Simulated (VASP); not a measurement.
Input of a VASP 6.6.1 run:

INCAR

```
PREC = Accurate ; ENCUT = 520
EDIFF = 1E-6 ; ISMEAR = -1
SIGMA = 0.01 ; LREAL = Auto
LASPH = T ; NELM = 200
ALGO = Normal ; ISIF = 2
LWAVE = F ; LCHARG = T
ISPIN = 2 ; MAGMOM = 0 0.01 0.02 0.01 0 0.01 0.02 0 0 0.01 0.01 0 0 0.01 0.02 0.01 0.01 0 0.03 0.01 0.04 0 -0.01 0 0.03 0.01 -0.01 0 0 0.02 0.01
LORBIT = 11 ; NUPDOWN = 1.0
GGA = PE ; LELF = T
LVHAR = T ; NELECT = 125.0
NBANDS = 87 ; GGA_COMPAT = F
```

KPOINTS

```
Automatic mesh
0
Gamma
  1 1 1
```

POSCAR

```
Si16C15
1.0
    6.1879230256      0.0000000581      0.0000000000
   -3.0939615631      5.3588985078      0.0000000000
    0.0000000000      0.0000000000     10.1287833594
Si C
16 15
Direct
    0.3393837653      0.1759501890      0.9392188383
    0.1618015961      0.3254688095      0.4425578978
    0.0026499402     -0.0275715848      0.7087939052
   -0.0017503305      0.0064189236      0.1888605786
    0.3336479418      0.6722495125      0.9339432588
    0.1622783817      0.8277055230      0.4404420675
   -0.0139922728      0.4948185797      0.6856279170
   -0.0046436394      0.5072076921      0.1840825395
    0.8356154029      0.1777642557      0.9372954798
    0.6625521689      0.3298530888      0.4378915155
    0.5015065763     -0.0080318256      0.6906114166
    0.4976030321      0.0022392070      0.1883947145
    0.8415675336      0.7013536919      0.9177103582
    0.6627628998      0.8268545358      0.4419656817
    0.5154054772      0.4843438307      0.6937789340
    0.4988995723      0.5058007255      0.1862158393
    0.3389231626      0.1580587507      0.7547015715
    0.1605540154      0.3383004461      0.2508827130
   -0.0067179388     -0.0152499073      0.5095409739
    0.0056080896      0.0187211122      0.0053342832
    0.3333905035      0.6561591630      0.7481075753
    0.1630292963      0.8383692769      0.2515959304
   -0.0035389060      0.4918519509      0.4985004838
   -0.0027087819      0.5172869487     -0.0068747705
    0.8366460912      0.1581431882      0.7515347020
    0.6621049029      0.3370070829      0.2494680777
    0.4979561464     -0.0043970025      0.5021729220
    0.5010940466      0.0059972059      0.0024864480
    0.6640318448      0.8370984632      0.2531820030
    0.4956426796      0.4915181673      0.5025287735
    0.5054921738      0.5136333336     -0.0012400889
```

Potentials or basis: VASP PAW PBE potentials, release 64 (Si, C).

The run is started by

```bash
$ cat potpaw_PBE.64/Si/POTCAR potpaw_PBE.64/C/POTCAR > POTCAR
$ mpirun -np 1 vasp_gam > vasp.out
```

(1) Predict the largest force.

Results:

(1) 3.992 eV/Å.

Caveat: the k points lie up to 1.17 Å⁻¹ apart, too coarse for converged energies, forces and pressures; the cell carries a net charge on a neutralising background, which shifts energy and pressure; the total moment is fixed, so each spin has its own Fermi level and the state may be an excited one.

The PBE single point behind this (31 atoms in its input) took 2 min of wall time on one MPI rank of Intel Xeon (Emerald Rapids). The host was shared, so the time is rough.
